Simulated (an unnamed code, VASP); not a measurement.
**BC5: VASP beside the unnamed code**

INCAR

```
ALGO = Normal
EDIFF = 1E-6
EDIFFG = -0.04
ENCUT = 600
GGA = PE
IBRION = 2
ISIF = 3
ISMEAR = 0
LASPH = T
LCHARG = F
LREAL = F
LWAVE = F
NELM = 100
NSW = 90
PREC = Accurate
SIGMA = 0.1
```

The input KPOINTS:

```
k-points
0
Gamma
  6 6 4
```

Contents of POSCAR:

```
BC5
1.0
    4.6938878300      0.0000000000      0.0000000000
   -2.3469439200      4.0650261000      0.0000000000
    0.0000000000      0.0000000000      3.9222412600
B C
1 5
Direct
    0.0000000000      0.0000000000      0.0000000000
    0.5000000000      0.0000000000      0.5000000000
    0.5000000000      0.5000000000      0.5000000000
    0.0000000000      0.5000000000      0.5000000000
    0.3333333300      0.6666666700      0.0000000000
    0.6666666700      0.3333333300      0.0000000000
```

Input for the unnamed code:

```yaml
crystal:
  lattice:
    - [4.69388783, 0.0, 0.0]
    - [-2.34694392, 4.0650261, 0.0]
    - [0.0, 0.0, 3.92224126]
  atoms:
    - { symbol: B, position: [0.0, 0.0, 0.0] }
    - { symbol: C, position: [0.5, 0.0, 0.5] }
    - { symbol: C, position: [0.5, 0.5, 0.5] }
    - { symbol: C, position: [0.0, 0.5, 0.5] }
    - { symbol: C, position: [0.33333333, 0.66666667, 0.0] }
    - { symbol: C, position: [0.66666667, 0.33333333, 0.0] }
basis:
  ecutwfc: 420
kpoints:
  mp_grid: { grid: [6, 6, 4] }
hamiltonian:
  xc: pbe
scf:
  occupations: { method: gaussian, width: 0.1 }
  lower_state_search: "off"
output:
  forces: true
  stress: true
  eigenvalues: true
relax:
  adjacent_minimum: "off"
  f_tol: 0.04
  max_steps: 70
  cell: { stress_tol: 0.4 }
```

Change from the starting cell: species swapped into the TbRh5 type (P6/mmm, No. 191).

Alike in both runs: task relaxation of cell and atoms; functional PBE; k mesh 6 × 6 × 4; occupations gaussian, width 0.1 eV; no spin polarisation.

|  | VASP | unnamed code |
| --- | --- | --- |
| version | VASP 6.6.1 | unnamed code |
| potentials or method | VASP PAW PBE potentials, release 64 (B, C), cutoff 600 eV | scalar-relativistic, plane waves, PAW |
| valence electrons in the cell | 23 | 23 |

The unnamed code gave:

```
gap on the k mesh at the Fermi level, each at its own relaxed structure (eV) : none
relaxed volume (Å³/atom)                                                     : 10.52
relaxed cell length with the largest relative difference (Å)                 : 7.785
```

What did VASP give for the same quantities?

gap on the k mesh at the Fermi level, each at its own relaxed structure (eV): none; relaxed volume (Å³/atom): 8.00; relaxed cell length with the largest relative difference (Å): 5.869.

A gap of «none» marks a metal or a gap that the smearing closes. One of these differences is far larger than is usual between the two programs; its cause wasn't traced.

The k mesh is coarse, so the values compare programs but aren't converged. Noted on VASP's run: the volume moved by over 15 %.

How long it took:

- unnamed code: 50 s of wall time on 1 thread of an Arm Neoverse V2, started by `dft run input.yaml --threads 1 --pin off --max-ram 2560MiB --backend cpu --events-out ev --progress --plain --runs-dir out`.

Each time is that of a single run on a host shared with other jobs, which can slow it. The unnamed code's time covers its whole relaxation, of 37 steps. The unnamed code was a development build.
